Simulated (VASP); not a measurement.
# Fe (Pm-3m) in VASP: notebook

The runs below take Fe through single point, with RPBE.

All numbers are computed with VASP 6.6.1; they aren't measurements. Logs are shortened: lines on timing, memory, paths and dates and some standing lists are left out, and cuts for length are marked.

### 1 The cell of the first run

It takes space group Pm-3m (No. 221, cubic). The conventional cell has a = 2.225 Å, b = 2.225 Å, c = 2.225 Å, α = 90.00°, β = 90.00°, γ = 90.00°. Fe (site symmetry m-3m) has 6 Fe at 2.23 Å within 2.9 Å.

### 2 Single point, RPBE (volume scaled by 0.92)

Input file INCAR:

```
  PREC = Accurate
  ENCUT = 600
  EDIFF = 1E-6
  ISMEAR = -1
  SIGMA = 0.1
  LREAL = False
  LASPH = True
  NELM = 120
  ALGO = Normal
  ISIF = 2
  LWAVE = False
  LCHARG = False
  GGA = RP
  NBANDS = 14
  GGA_COMPAT = False
```

Input file KPOINTS:

```
regular mesh
0
Gamma
  15 15 15
```

Input file POSCAR:

```
Fe
1.0
    2.2252782311      0.0000000000      0.0000000000
    0.0000000000      2.2252782311      0.0000000000
    0.0000000000      0.0000000000      2.2252782311
Fe
1
Direct
    0.0000000000      0.0000000000      0.0000000000
```

Potentials or basis: VASP PAW PBE potentials, release 64 (Fe_sv).

Run with:

```
cat potpaw_PBE.64/Fe_sv/POTCAR > POTCAR
mpirun -np 1 vasp_std > vasp.out
```

OUTCAR:

```text
PREC = Accurate
   ENCUT = 600
   EDIFF = 1E-6
   ISMEAR = -1
   LREAL = False
   LASPH = True
   NELM = 120
   ISIF = 2
   GGA = RP

 ion  position               nearest neighbor table
   1  0.000  0.000  0.000-

  LATTYP: Found a simple cubic cell.
 ALAT       =     2.2252782311

  Lattice vectors:

 A1 = (   2.2252782311,   0.0000000000,   0.0000000000)
 A2 = (   0.0000000000,   2.2252782311,   0.0000000000)
 A3 = (   0.0000000000,   0.0000000000,   2.2252782311)

Analysis of symmetry for initial positions (statically):
=====================================================================
 Subroutine PRICEL returns:
 Original cell was already a primitive cell.

 Routine SETGRP: Setting up the symmetry group for a
 simple cubic supercell.

 Subroutine GETGRP returns: Found 48 space group operations
 (whereof 48 operations were pure point group operations)
 out of a pool of 48 trial point group operations.

The static configuration has the point symmetry O_h .

Analysis of symmetry for dynamics (positions and initial velocities):
=====================================================================
 Subroutine PRICEL returns:
 Original cell was already a primitive cell.

 Routine SETGRP: Setting up the symmetry group for a
 simple cubic supercell.

 Subroutine GETGRP returns: Found 48 space group operations
 (whereof 48 operations were pure point group operations)
 out of a pool of 48 trial point group operations.

The dynamic configuration has the point symmetry O_h .

 Subroutine INISYM returns: Found 48 space group operations
 (whereof 48 operations are pure point group operations),
 and found     1 'primitive' translations

----------------------------------------------------------------------------------------

                                     Primitive cell

  volume of cell :      11.0193

  direct lattice vectors                    reciprocal lattice vectors
     2.225278231  0.000000000  0.000000000     0.449382008  0.000000000  0.000000000
     0.000000000  2.225278231  0.000000000     0.000000000  0.449382008  0.000000000
     0.000000000  0.000000000  2.225278231     0.000000000  0.000000000  0.449382008

  length of vectors
     2.225278231  2.225278231  2.225278231     0.449382008  0.449382008  0.449382008

[... 77 lines left out ...]
   NELM   =    120;   NELMIN=  2; NELMDL= -5     # of ELM steps
   EDIFF  = 0.1E-05   stopping-criterion for ELM
   LREAL  =      F    real-space projection
   EDIFFG = 0.1E-04   stopping-criterion for IOM
   NSW    =      0    number of steps for IOM
   IBRION =     -1    ionic relax: 0-MD 1-quasi-New 2-CG
   NFREE  =      0    steps in history (QN), initial steepest desc. (CG)
   ISIF   =      2    stress and relaxation
   ISYM   =      2    0-nonsym 1-usesym 2-fastsym
   POTIM  = 0.5000    time-step for ionic-motion
   TEBEG  =    0.0;   TEEND  =   0.0 temperature during run
   PSTRESS=    0.0 pullay stress
   NELECT =      16.0000    total number of electrons
   NUPDOWN=      -1.0000    fix difference up-down
   EMIN   =  10.00;   EMAX   =-10.00  energy-range for DOS
   EFERMI =   0.00;   METHOD = LEGACY
   ISMEAR =    -1;   SIGMA  =   0.10  broadening in eV -4-tet -1-fermi 0-gaus
   EFERMI_NEDOS =   21; number of points for ismear=-14 and -15
   IALGO  =     38    algorithm
   IMIX   =      4    mixing-type and parameters
     AMIX     =   0.40;   BMIX     =  1.00
     AMIX_MAG =   1.60;   BMIX_MAG =  1.00
  volume/ion in A,a.u.               =      11.02        74.36
  Fermi-wavevector in a.u.,A,eV,Ry     =   1.853804  3.503182 46.757641  3.436590
  Thomas-Fermi vector in A             =   2.903259
   LORBIT       =      0    0 simple, 1 ext, 2 COOP (PROOUT), +10 PAW based schemes
   GGA     = RP    functional components
   LHFCALC =     F    Hartree Fock is set to
   AEXX    =    0.0000 exact exchange contribution
   IVDW    =     0    specifies the selected vdW correction
   LEPSILON=     F    determine dielectric tensor
   LRPA    =     F    only Hartree local field effects (RPA)
 non-spin polarized calculation
  energy-cutoff  :      600.00
  volume of cell :       11.02
 maximum number of plane-waves:       383
 NGX is ok and might be reduce to    18
   NGX =  9   NGY =  9   NGZ =  9

 number of electron      15.9999995 magnetization

 Free energy of the ion-electron system (eV)
  ---------------------------------------------------
  ext. energy  EPLUGINS =         0.00000000
  ---------------------------------------------------
  free energy    TOTEN  =        -6.67127144 eV

  energy without entropy =       -6.60100280  energy(sigma->0) =       -6.63613712

 E-fermi :  13.0056     XC(G=0): -13.6821

 val. band max:       13.0011878057   @ k =   0.2667   0.0667   0.0000
 cond. band min:      13.0061321577   @ k =   0.4000   0.2667   0.2000
 fundamental gap:      0.0049443520
 Fermi energy:        13.0056149652

 k-point     1 :       0.0000    0.0000    0.0000
  band No.  band energies     occupation
      1     -74.3906      2.00000
      2     -39.9480      2.00000
      3     -39.9480      2.00000
      4     -39.9480      2.00000
      5       4.3242      2.00000
      6       8.8959      2.00000
      7       8.8959      2.00000
      8      14.0716      0.00005
      9      14.0716      0.00005
     10      14.0716      0.00005
     11      34.2166      0.00000
     12      34.2166      0.00000
     13      34.2166      0.00000
     14      38.5377      0.00000
[... 377 lines left out ...]
      1     -74.2659      2.00000
      2     -40.4938      2.00000
      3     -40.1577      2.00000
      4     -39.8772      2.00000
      5       8.1699      2.00000
      6       9.8087      2.00000
      7      10.9639      2.00000
      8      12.8385      1.68350
      9      13.0869      0.61450
     10      13.6117      0.00465
     11      22.9042      0.00000
     12      30.4564      0.00000
     13      38.9636      0.00000
     14      40.4655      0.00000

 [... further k-points ...]
[... 5 lines left out ...]
  --------------------------------------------------------------------------------------
  -------------------------------------------------------------------------------------
  Total        1.0550948      1.0550948      1.0550948     -0.0000000     -0.0000000      0.0000000
  in kB      153.4083940    153.4083940    153.4083940     -0.0000000     -0.0000000      0.0000000
  external PRESSURE =     153.4083940 kB  Pullay stress =       0.0000000 kB

 VOLUME and BASIS-vectors are now :
 -----------------------------------------------------------------------------
  energy-cutoff  :      600.00
  volume of cell :       11.02
      direct lattice vectors                 reciprocal lattice vectors
     2.225278231  0.000000000  0.000000000     0.449382008  0.000000000  0.000000000
     0.000000000  2.225278231  0.000000000     0.000000000  0.449382008  0.000000000
     0.000000000  0.000000000  2.225278231     0.000000000  0.000000000  0.449382008

 POSITION                                       TOTAL-FORCE (eV/Angst)
 -----------------------------------------------------------------------------------
      0.00000      0.00000      0.00000         0.000000      0.000000      0.000000
 -----------------------------------------------------------------------------------
    total drift:                               -0.000000      0.000000      0.000000

  FREE ENERGIE OF THE ION-ELECTRON SYSTEM (eV)
  ---------------------------------------------------
  free  energy   TOTEN  =        -6.6712714382 eV

  energy  without entropy=       -6.6010027962  energy(sigma->0) =       -6.63613712
```

OSZICAR:

```text
N       E                     dE             d eps       ncg     rms          rms(c)
DAV:   1     0.209407085009E+03    0.20941E+03   -0.10112E+04  3492   0.192E+03
DAV:   2     0.194778540090E+00   -0.20921E+03   -0.19678E+03  3384   0.530E+02
DAV:   3    -0.748036311488E+01   -0.76751E+01   -0.75887E+01  4320   0.122E+02
DAV:   4    -0.759871559039E+01   -0.11835E+00   -0.11834E+00  3836   0.165E+01
DAV:   5    -0.760204805738E+01   -0.33325E-02   -0.33324E-02  4264   0.275E+00    0.104E+01
DAV:   6    -0.682084218061E+01    0.78121E+00   -0.34614E+00  3732   0.546E+01    0.408E+00
DAV:   7    -0.667734246261E+01    0.14350E+00   -0.46849E-01  3798   0.201E+01    0.938E-01
DAV:   8    -0.667167732705E+01    0.56651E-02   -0.75677E-03  3918   0.146E+00    0.349E-01
DAV:   9    -0.667125307779E+01    0.42425E-03   -0.15787E-03  3990   0.907E-01    0.493E-02
DAV:  10    -0.667127183534E+01   -0.18758E-04   -0.68120E-05  3944   0.145E-01    0.170E-02
DAV:  11    -0.667127143816E+01    0.39719E-06   -0.85797E-06  4206   0.713E-02
   1 F= -.66712714E+01 E0= -.66361371E+01  d E =-.702686E-01
```

It took 7.9 s on 1 thread of Intel Xeon 6975P-C (Granite Rapids), shared host; peak memory 0.13 GiB.

What came out:

```yaml
Free_energy: -6.6713 eV
Pressure: 15.3 GPa
Band_gap_on_the_k_mesh: zero (band 8 reaches 15.22 eV, above the bottom of band 9 at 12.28 eV)
```

Levels at points of the mesh, in eV from the Fermi level:
```tsv
k point	band 4	band 5	band 6	band 7	band 8	band 9	band 10	band 11	band 12	band 13
(0.00, 0.00, 0.00)	-52.95	-8.68	-4.11	-4.11	1.07	1.07	1.07	21.21	21.21	21.21
```

Caveat: the PAW data sets were made with another functional, which shifts forces and pressure a little; the run has no spin polarisation. Spin polarisation is off, so any magnetic state and its effect on volume and gap are missing.

### 3 Single point, RPBE, collinear spin, antiferromagnetic start (volume scaled by 0.88)

Input file INCAR:

```
ALGO = Normal
EDIFF = 1E-7
ENCUT = 520
GGA = RP
ISIF = 2
ISMEAR = -1
ISPIN = 2
LASPH = T
LCHARG = F
LMAXMIX = 4
LORBIT = 11
LREAL = F
LWAVE = F
MAGMOM = 2.395 -2.395
NBANDS = 19
NELM = 150
PREC = Accurate
SIGMA = 0.05
```

Input file KPOINTS:

```
k-points
0
Gamma
  13 13 13
```

Input file POSCAR:

```
Fe
1.0
    0.0000000000      2.3212128726      2.3212128726
    2.3212128726      0.0000000000      2.3212128726
    2.3212128726      2.3212128726      0.0000000000
Fe
2
Direct
    0.0000000000      0.0000000000      0.0000000000
    0.5000000000      0.5000000000      0.5000000000
```

Potentials or basis: VASP PAW PBE potentials, release 64 (Fe).

Run with:

```
cat potpaw_PBE.64/Fe/POTCAR > POTCAR
mpirun -np 1 vasp_std > vasp.out
```

It took 28 s on 1 thread of Intel Xeon 6975P-C (Granite Rapids), shared host; peak memory 0.18 GiB.

Results (log left out):

```yaml
Free_energy: -13.3081 eV
Pressure: 11.6 GPa
Band_gap_on_the_k_mesh: zero (filled and empty bands overlap)
Net_moment: 0.00 μB per cell
Site_moments: Fe +2.02, -2.02 μB
Valence_electrons_inside_the_program's_atomic_spheres: Fe 7.27
```

Levels at points of the mesh, in eV from the Fermi level:
Spin up:
| k point | band 5 | band 6 | band 7 | band 8 | band 9 | band 10 | band 11 | band 12 |
| --- | --- | --- | --- | --- | --- | --- | --- | --- |
| (0.00, 0.00, 0.00) | -3.83 | -3.83 | 0.72 | 0.72 | 0.72 | 1.53 | 1.53 | 12.25 |
Spin down:
```tsv
k point	band 6	band 7	band 8	band 9	band 10	band 11
(0.00, 0.00, 0.00)	-3.83	0.72	0.72	0.72	1.53	1.53
```

Caveat: the PAW data sets were made with another functional, which shifts forces and pressure a little.

### 4 Single point, RPBE, collinear spin, antiferromagnetic start (volume scaled by 0.96)

Input file INCAR:

```
SYSTEM = Fe
  PREC = Accurate
  ENCUT = 520
  EDIFF = 1E-6
  ISMEAR = -1
  SIGMA = 0.05
  LREAL = .False.
  LASPH = .True.
  NELM = 150
  ALGO = Normal
  ISIF = 2
  LWAVE = .False.
  LCHARG = .False.
  ISPIN = 2
  MAGMOM = 2.395 -2.395
  LORBIT = 11
  LMAXMIX = 4
  GGA = RP
  NBANDS = 19
```

Input file KPOINTS:

```
Automatic mesh
0
Gamma
  13 13 13
  0 0 0
```

Input file POSCAR:

```
Fe
1.0
    0.0000000000      2.3895226819      2.3895226819
    2.3895226819      0.0000000000      2.3895226819
    2.3895226819      2.3895226819      0.0000000000
Fe
2
Direct
    0.0000000000      0.0000000000      0.0000000000
    0.5000000000      0.5000000000      0.5000000000
```

Potentials or basis: VASP PAW PBE potentials, release 64 (Fe).

Run with:

```
cat potpaw_PBE.64/Fe/POTCAR > POTCAR
mpirun -np 1 vasp_std > vasp.out
```

OUTCAR:

```text
SYSTEM = Fe
   PREC = Accurate
   ENCUT = 520
   EDIFF = 1E-6
   ISMEAR = -1
   LREAL = .False.
   LASPH = .True.
   NELM = 150
   ISIF = 2
   ISPIN = 2
   LORBIT = 11
   GGA = RP

 ion  position               nearest neighbor table
   1  0.000  0.000  0.000-   2 2.39   2 2.39   2 2.39   2 2.39   2 2.39   2 2.39
   2  0.500  0.500  0.500-   1 2.39   1 2.39   1 2.39   1 2.39   1 2.39   1 2.39

  LATTYP: Found a face centered cubic cell.
 ALAT       =     4.7790453638

  Lattice vectors:

 A1 = (   0.0000000000,   2.3895226819,   2.3895226819)
 A2 = (   2.3895226819,   0.0000000000,   2.3895226819)
 A3 = (   2.3895226819,   2.3895226819,   0.0000000000)

Analysis of symmetry for initial positions (statically):
=====================================================================
 Subroutine PRICEL returns following result:

  LATTYP: Found a simple cubic cell.
 ALAT       =     2.3895226819
[... 12 lines left out ...]
 Subroutine GETGRP returns: Found 48 space group operations
 (whereof 48 operations were pure point group operations)
 out of a pool of 48 trial point group operations.

The static configuration has the point symmetry O_h .

Analysis of symmetry for dynamics (positions and initial velocities):
=====================================================================
 Subroutine PRICEL returns following result:

  LATTYP: Found a simple cubic cell.
 ALAT       =     2.3895226819
[... 12 lines left out ...]
 Subroutine GETGRP returns: Found 48 space group operations
 (whereof 48 operations were pure point group operations)
 out of a pool of 48 trial point group operations.

The dynamic configuration has the point symmetry O_h .

Analysis of structural, dynamic, and magnetic symmetry:
=====================================================================
 Subroutine PRICEL returns following result:

  LATTYP: Found a simple cubic cell.
 ALAT       =     2.3895226819
[... 12 lines left out ...]
 Subroutine GETGRP returns: Found 48 space group operations
 (whereof 48 operations were pure point group operations)
[... 137 lines left out ...]

 number of electron      15.9999998 magnetization       0.0000000

 number of electron      15.9999998 magnetization      -0.0000000

 Free energy of the ion-electron system (eV)
  ---------------------------------------------------
  ext. energy  EPLUGINS =         0.00000000
  ---------------------------------------------------
  free energy    TOTEN  =       -13.41527901 eV

  energy without entropy =      -13.38433940  energy(sigma->0) =      -13.39980920

 E-fermi :   4.9558     XC(G=0): -11.9373

 val. band max:        4.9512887442   @ k =   0.3077   0.0000   0.0000
 cond. band min:       4.9588864467   @ k =  -0.2308   0.2308   0.0769
 fundamental gap:      0.0075977025
 Fermi energy:         4.9558469783

 spin component 1

 k-point     1 :       0.0000    0.0000    0.0000
  band No.  band energies     occupation
      1      -2.9650      1.00000
      2       1.1937      1.00000
      3       1.1940      1.00000
      4       1.2725      1.00000
      5       1.2725      1.00000
      6       1.2727      1.00000
[... 517 lines left out ...]
     18      22.2039      0.00000
     19      24.1386      0.00000

 [... further k-points ...]

 spin component 2

 k-point     1 :       0.0000    0.0000    0.0000
  band No.  band energies     occupation
      1      -2.9650      1.00000
      2       1.1937      1.00000
      3       1.1940      1.00000
      4       1.2725      1.00000
      5       1.2725      1.00000
      6       1.2727      1.00000
[... 517 lines left out ...]
     18      22.2039      0.00000
     19      24.1386      0.00000

 [... further k-points ...]
[... 5 lines left out ...]
  --------------------------------------------------------------------------------------
  -------------------------------------------------------------------------------------
  Total        0.5748162      0.5748162      0.5748162     -0.0000000      0.0000000     -0.0000000
  in kB       33.7501788     33.7501788     33.7501788     -0.0000000      0.0000000     -0.0000000
  external PRESSURE =      33.7501788 kB  Pullay stress =       0.0000000 kB

 VOLUME and BASIS-vectors are now :
 -----------------------------------------------------------------------------
  energy-cutoff  :      520.00
  volume of cell :       27.29
      direct lattice vectors                 reciprocal lattice vectors
     0.000000000  2.389522682  2.389522682    -0.209246811  0.209246811  0.209246811
     2.389522682  0.000000000  2.389522682     0.209246811 -0.209246811  0.209246811
     2.389522682  2.389522682  0.000000000     0.209246811  0.209246811 -0.209246811

 POSITION                                       TOTAL-FORCE (eV/Angst)
 -----------------------------------------------------------------------------------
      0.00000      0.00000      0.00000         0.000000     -0.000000     -0.000000
      2.38952      2.38952      2.38952        -0.000000      0.000000      0.000000
 -----------------------------------------------------------------------------------
    total drift:                                0.000000      0.000000      0.000000

  FREE ENERGIE OF THE ION-ELECTRON SYSTEM (eV)
  ---------------------------------------------------
  free  energy   TOTEN  =       -13.4152790099 eV

  energy  without entropy=      -13.3843393979  energy(sigma->0) =      -13.39980920

 total charge

# of ion       s       p       d       tot
------------------------------------------
    1        0.499   0.442   6.168   7.109
    2        0.499   0.442   6.168   7.109
--------------------------------------------------
tot          0.998   0.883  12.336  14.217

 magnetization (x)

# of ion       s       p       d       tot
------------------------------------------
    1        0.061   0.033   2.271   2.364
    2       -0.061  -0.033  -2.271  -2.364
--------------------------------------------------
tot          0.000   0.000   0.000   0.000
```

stdout:

```text
POSCAR found type information on POSCAR Fe
 POSCAR found :  1 types and       2 ions
 scaLAPACK will be used
 -----------------------------------------------------------------------------
|                                                                             |
|                                                                             |
|     You enforced a specific xc type in the INCAR file but a different       |
|     I HOPE YOU KNOW WHAT YOU ARE DOING!                                     |
|                                                                             |
 -----------------------------------------------------------------------------

 LDA part: xc-table for (Slater+PW92), standard interpolation
 POSCAR, INCAR and KPOINTS ok, starting setup
 FFT: planning ... GRIDC
 FFT: planning ... GRID_SOFT
 FFT: planning ... GRID
 WAVECAR not read
 entering main loop
```

Wall time 41 s (1 thread of Intel Xeon 6975P-C (Granite Rapids), shared host); peak memory 0.21 GiB.

Results:

| Property | Result |
| --- | --- |
| Free energy | -13.4153 eV |
| Pressure | 3.4 GPa |
| Band gap on the k mesh | zero (filled and empty bands overlap) |
| Net moment | 0.00 μB per cell |
| Site moments | Fe +2.36, -2.36 μB |
| Valence electrons inside the program's atomic spheres | Fe 7.11 |

Levels at points of the mesh, in eV from the Fermi level:
Spin up:
```tsv
k point	band 5	band 6	band 7	band 8	band 9	band 10	band 11	band 12
(0.00, 0.00, 0.00)	-3.68	-3.68	0.68	0.68	0.68	1.23	1.23	11.34
```
Spin down:
```
           k point  band 6  band 7  band 8  band 9  band 10  band 11
(0.00, 0.00, 0.00)   -3.68    0.68    0.68    0.68     1.23     1.23
```

Caveat: the PAW data sets were made with another functional, which shifts forces and pressure a little.

(Part 1 of 2 ends here.)
